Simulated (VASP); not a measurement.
# Fe (P6_3/mmc) in VASP: settings compared, part 2 of 2

VASP 6.6.1.

## 3. Elastic constants, PBEsol, collinear spin, ferromagnetic start

The input, INCAR:

```
SYSTEM = Fe
ALGO = Normal
EDIFF = 1E-8
ENCUT = 600
GGA = PS
IBRION = 6
ISIF = 3
ISMEAR = -1
ISPIN = 2
LASPH = .TRUE.
LCHARG = .FALSE.
LMAXMIX = 4
LORBIT = 11
LREAL = .FALSE.
LWAVE = .FALSE.
MAGMOM = 3 3
NELM = 150
NFREE = 2
NSW = 1
POTIM = 0.015
PREC = Accurate
SIGMA = 0.05
```

The input, KPOINTS:

```
k-points
0
G
  9 9 5
  0 0 0
```

The input, POSCAR:

```
Fe
1.0
    2.4341575853      0.0000000000      0.0000000000
   -1.2170787927      2.1080423057      0.0000000000
    0.0000000000      0.0000000000      3.8419344700
Fe
2
Direct
    0.6666666667      0.3333333333      0.7500000000
    0.3333333333      0.6666666667      0.2500000000
```

Potentials or basis: VASP PAW PBE potentials, release 64 (Fe).

On the command line:

```
$ cat potpaw_PBE.64/Fe/POTCAR > POTCAR
$ mpirun -np 1 vasp_std > vasp.out
```

OUTCAR:

```text
SYSTEM = Fe
   EDIFF = 1E-8
   ENCUT = 600
   GGA = PS
   IBRION = 6
   ISIF = 3
   ISMEAR = -1
   ISPIN = 2
   LASPH = .TRUE.
   LORBIT = 11
   LREAL = .FALSE.
   NELM = 150
   NFREE = 2
   NSW = 1
   POTIM = 0.015
   PREC = Accurate

 ion  position               nearest neighbor table
   1  0.667  0.333  0.750-   2 2.38   2 2.38   2 2.38   2 2.38   2 2.38   2 2.38
   2  0.333  0.667  0.250-   1 2.38   1 2.38   1 2.38   1 2.38   1 2.38   1 2.38

  LATTYP: Found a hexagonal cell.
 ALAT       =     2.4341575853
 C/A-ratio  =     1.5783425417

  Lattice vectors:

 A1 = (   2.4341575853,   0.0000000000,   0.0000000000)
 A2 = (  -1.2170787927,   2.1080423057,   0.0000000000)
 A3 = (   0.0000000000,   0.0000000000,   3.8419344700)

Analysis of symmetry for initial positions (statically):
=====================================================================
 Subroutine PRICEL returns:
 Original cell was already a primitive cell.

 Routine SETGRP: Setting up the symmetry group for a
 hexagonal supercell.

 Subroutine GETGRP returns: Found 24 space group operations
 (whereof 12 operations were pure point group operations)
 out of a pool of 24 trial point group operations.

The static configuration has the point symmetry D_3d.
 The point group associated with its full space group is D_6h.

Analysis of symmetry for dynamics (positions and initial velocities):
=====================================================================
 Subroutine PRICEL returns:
 Original cell was already a primitive cell.

 Routine SETGRP: Setting up the symmetry group for a
 hexagonal supercell.

 Subroutine GETGRP returns: Found 24 space group operations
 (whereof 12 operations were pure point group operations)
 out of a pool of 24 trial point group operations.

The dynamic configuration has the point symmetry D_3d.
 The point group associated with its full space group is D_6h.

Analysis of structural, dynamic, and magnetic symmetry:
=====================================================================
 Subroutine PRICEL returns:
 Original cell was already a primitive cell.

 Routine SETGRP: Setting up the symmetry group for a
 hexagonal supercell.

 Subroutine GETGRP returns: Found 24 space group operations
 (whereof 12 operations were pure point group operations)
 out of a pool of 24 trial point group operations.

The overall configuration has the point symmetry D_3d.
 The point group associated with its full space group is D_6h.

 Subroutine INISYM returns: Found 24 space group operations
 (whereof 12 operations are pure point group operations),
 and found     1 'primitive' translations

----------------------------------------------------------------------------------------

                                     Primitive cell

  volume of cell :      19.7141

  direct lattice vectors                    reciprocal lattice vectors
     2.434157585  0.000000000  0.000000000     0.410819746  0.237186891  0.000000000
    -1.217078793  2.108042306  0.000000000     0.000000000  0.474373781  0.000000000
     0.000000000  0.000000000  3.841934470     0.000000000  0.000000000  0.260285543

  length of vectors
[... 356 lines left out ...]
     11       7.8800      0.00000
     12       7.8800      0.00000
     13      16.2383      0.00000
     14      29.2604      0.00000
[... 403 lines left out ...]
      4       3.7464      1.00000
      5       4.9313      1.00000
      6       4.9313      1.00000
      7       6.2846      1.00000
      8       7.5097      0.00119
      9       7.8198      0.00000
     10       7.8198      0.00000
     11      13.6150      0.00000
     12      14.1169      0.00000
     13      14.1169      0.00000
     14      19.3702      0.00000
     15      20.7063      0.00000

 [... further k-points ...]

 spin component 2

 k-point     1 :       0.0000    0.0000    0.0000
  band No.  band energies     occupation
      1      -2.0274      1.00000
      2       1.9633      1.00000
      3       5.3736      1.00000
      4       5.3736      1.00000
      5       5.5322      1.00000
      6       5.8662      1.00000
      7       5.8662      1.00000
      8       6.2351      1.00000
      9       6.2351      1.00000
     10       7.6722      0.00005
     11       7.8800      0.00000
     12       7.8800      0.00000
     13      16.2383      0.00000
     14      29.2604      0.00000
[... 444 lines left out ...]
  FREE ENERGIE OF THE ION-ELECTRON SYSTEM (eV)
  ---------------------------------------------------
  free  energy   TOTEN  =       -17.9009901404 eV

  energy  without entropy=      -17.8846287553  energy(sigma->0) =      -17.89280945

 INTERNAL STRAIN TENSORS FROM STRAINED CELLS
 ============================================

 INTERNAL STRAIN TENSOR FOR ION    1 for displacements in x,y,z  (eV/Angst):
          X           Y           Z          XY          YZ          ZX
  --------------------------------------------------------------------------------
  x    -0.00000     0.00000     0.00000     3.36137    -0.00000    -0.00000
  y     3.34776    -3.34223    -0.00000    -0.00013     0.00000     0.00013
  z     0.00000     0.00000     0.00000     0.00000    -0.00014     0.00000

 INTERNAL STRAIN TENSORS FROM DISPLACED ATOMS
 ============================================

 INTERNAL STRAIN TENSOR FOR ION    1 for displacements in x,y,z  (eV/Angst):
          X           Y           Z          XY          YZ          ZX
  --------------------------------------------------------------------------------
  x    -0.00000     0.00000     0.00000     3.35658     0.00000     0.00000
  y     3.35658    -3.35658     0.00000     0.00000     0.00000     0.00000
  z     0.00000     0.00000     0.00000     0.00000     0.00000     0.00000

 INTERNAL STRAIN TENSOR FOR ION    2 for displacements in x,y,z  (eV/Angst):
          X           Y           Z          XY          YZ          ZX
  --------------------------------------------------------------------------------
  x     0.00000    -0.00000    -0.00000    -3.35658     0.00000     0.00000
  y    -3.35658     3.35658     0.00000    -0.00000     0.00000     0.00000
  z    -0.00000    -0.00000    -0.00000    -0.00000     0.00000    -0.00000

 Eigenvectors and eigenvalues of the dynamical matrix
 ----------------------------------------------------

   1 f  =   10.321964 THz    64.854815 2PiTHz  344.303672 cm-1    42.688196 meV
             X         Y         Z           dx          dy          dz
      1.217079  0.702681  2.881451    -0.000000    0.000000    0.707107
     -0.000000  1.405362  0.960484     0.000000    0.000000   -0.707107
[... 16 lines left out ...]
   5 f  =    0.000000 THz     0.000000 2PiTHz    0.000002 cm-1     0.000000 meV
             X         Y         Z           dx          dy          dz
      1.217079  0.702681  2.881451    -0.674701   -0.211610    0.000000
     -0.000000  1.405362  0.960484    -0.674701   -0.211610    0.000000

   6 f/i=    0.000000 THz     0.000001 2PiTHz    0.000003 cm-1     0.000000 meV
             X         Y         Z           dx          dy          dz
      1.217079  0.702681  2.881451     0.211610   -0.674701   -0.000000
     -0.000000  1.405362  0.960484     0.211610   -0.674701    0.000000

--------------------------------------------------------------------------------------------------------

 ELASTIC MODULI CONTR FROM IONIC RELAXATION (kBar)
 Direction    XX          YY          ZZ          XY          YZ          ZX
 --------------------------------------------------------------------------------
 XX        -139.4652    139.4652      0.0000      0.0000      0.0000     -0.0000
 YY         139.4652   -139.4652     -0.0000      0.0000      0.0000     -0.0000
 ZZ           0.0000     -0.0000     -0.0000     -0.0000      0.0000     -0.0000
 XY           0.0000      0.0000     -0.0000   -139.4652      0.0000     -0.0000
 YZ           0.0000      0.0000      0.0000      0.0000      0.0000      0.0000
 ZX          -0.0000     -0.0000     -0.0000     -0.0000      0.0000     -0.0000
 --------------------------------------------------------------------------------

 TOTAL ELASTIC MODULI (kBar)
 Direction    XX          YY          ZZ          XY          YZ          ZX
 --------------------------------------------------------------------------------
 XX        5851.4146   1965.7270   1511.5002     -0.0000     -0.0000      0.0000
 YY        1965.7270   5851.4146   1511.5002     -0.0000     -0.0000     -0.0000
 ZZ        1511.5002   1511.5002   6767.7080     -0.0000      0.0000     -0.0000
 XY          -0.0000     -0.0000     -0.0000   1942.8438      0.0000     -0.0000
 YZ          -0.0000     -0.0000      0.0000      0.0000   1893.9704     -0.0000
 ZX           0.0000      0.0000     -0.0000      0.0000     -0.0000   1893.9705
 --------------------------------------------------------------------------------

 total charge

# of ion       s       p       d       tot
------------------------------------------
    1        0.555   0.677   6.373   7.605
    2        0.555   0.677   6.373   7.605
--------------------------------------------------
tot          1.111   1.353  12.745  15.209

 magnetization (x)

# of ion       s       p       d       tot
------------------------------------------
    1        0.000   0.000   0.000   0.000
    2        0.000   0.000   0.000   0.000
--------------------------------------------------
tot          0.000   0.000   0.000   0.000
```

stdout:

```text
POSCAR found type information on POSCAR Fe
 POSCAR found :  1 types and       2 ions
 scaLAPACK will be used
 -----------------------------------------------------------------------------
|                                                                             |
|                                                                             |
|     You enforced a specific xc type in the INCAR file but a different       |
|     I HOPE YOU KNOW WHAT YOU ARE DOING!                                     |
[... 32 lines left out ...]
 Finite differences progress:
 bond charge predicted
 Finite differences progress:
 bond charge predicted
 Finite differences progress:
 bond charge predicted
 Finite differences progress:
 bond charge predicted
 Finite differences progress:
 bond charge predicted
 Finite differences progress:
 bond charge predicted
 Finite differences progress:
```

It took 5.1 min on 1 thread of AMD EPYC 9R45 (Zen 5), shared host; peak memory 0.24 GiB.

Results:

- Net moment: 0.00 μB per cell
- Valence electrons inside the program's atomic spheres: Fe 7.61
- Voigt bulk modulus: 314 GPa
- Highest phonon frequency at Γ: 344 cm⁻¹

Phonon frequencies in cm⁻¹ (negative: imaginary):
```tsv
q point	frequencies
(0.000, 0.000, 0.000)	0 0 0 253 253 344
```

Elastic tensor in Voigt notation (GPa, in the Cartesian axes of the cell as first typed):
```
582 194 149   0   0   0
194 582 149   0   0   0
149 149 675   0   0   0
  0   0   0 189   0   0
  0   0   0   0 189   0
  0   0   0   0   0 194
```

Clamped-ion elastic tensor (GPa):
```
596 180 149   0   0   0
180 596 149   0   0   0
149 149 675   0   0   0
  0   0   0 189   0   0
  0   0   0   0 189   0
  0   0   0   0   0 208
```

Pressure term: the pressures along x, y and z are −2.6, −2.6 and −1.3 GPa, from OUTCAR's first "in kB" line. With IBRION = 6, VASP's tables follow a convention in which the nine constants of the upper-left block (C11, C12, …, C33) lack the cell's pressure, while stability, moduli and sound speeds follow from the slopes of stress against strain, which include it. So each of those nine had the mean of the pressures along its two axes added, and the others, such as C44, are unchanged. For a stress that isn't hydrostatic this is approximate, and the constants may still be off by about 1.3 GPa. That makes C11 582 GPa in place of 585, and the Voigt bulk modulus 314 GPa in place of 316. The table in the OUTCAR excerpt is as VASP printed it.

Caveat: the cell is under stress, which shifts elastic constants; the moments typed at the start vanished in this run; the PAW data sets were made with another functional, which shifts forces and pressure a little.
